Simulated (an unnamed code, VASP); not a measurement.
# B4C: VASP beside the unnamed code

```
CELL_PARAMETERS angstrom
3.28017 0.00000 0.00000
0.00000 3.28017 0.00000
0.00000 0.00000 3.28017
ATOMIC_POSITIONS crystal
B 0.00000 0.50000 0.50000
B 0.50000 0.50000 0.00000
B 0.50000 0.00000 0.50000
B 0.00000 0.00000 0.00000
C 0.50000 0.50000 0.50000
```

Alike in both runs: functional PBE; k mesh 12 × 12 × 12; occupations gaussian, width 0.1 eV; no spin polarisation.

The unnamed code relaxed the structure, and its values are those at the end. VASP's run is a single point on that final structure, the one shown.

```csv
,VASP,unnamed code
version,VASP 6.6.1,unnamed code
potentials or method,"VASP PAW PBE potentials, release 64 (B, C)","scalar-relativistic, plane waves, PAW"
plane-wave cutoff (eV),600,420
valence electrons in the cell,16,16
```

VASP gave:

| Quantity | Value |
| --- | --- |
| gap on the k mesh at the Fermi level (eV) | none |
| pressure (GPa) | -0.2 |

Task: Which values does the unnamed code return?

Result: gap on the k mesh at the Fermi level (eV): none; pressure (GPa): 0.0.

A gap of «none» marks a metal or a gap that the smearing closes.

How long it took:

- unnamed code: 5.4 s of wall time on 1 thread of an Intel Xeon 6975P-C (Granite Rapids), started by `dft run input.yaml --threads 1 --pin off --max-ram 2560MiB --backend cpu --events-out ev --progress --plain --runs-dir out`.

Each run was timed once on a shared host, so it is rough. The unnamed code's time covers its whole relaxation, of 4 steps. The unnamed code was a development build. These times show the scale of the cost.
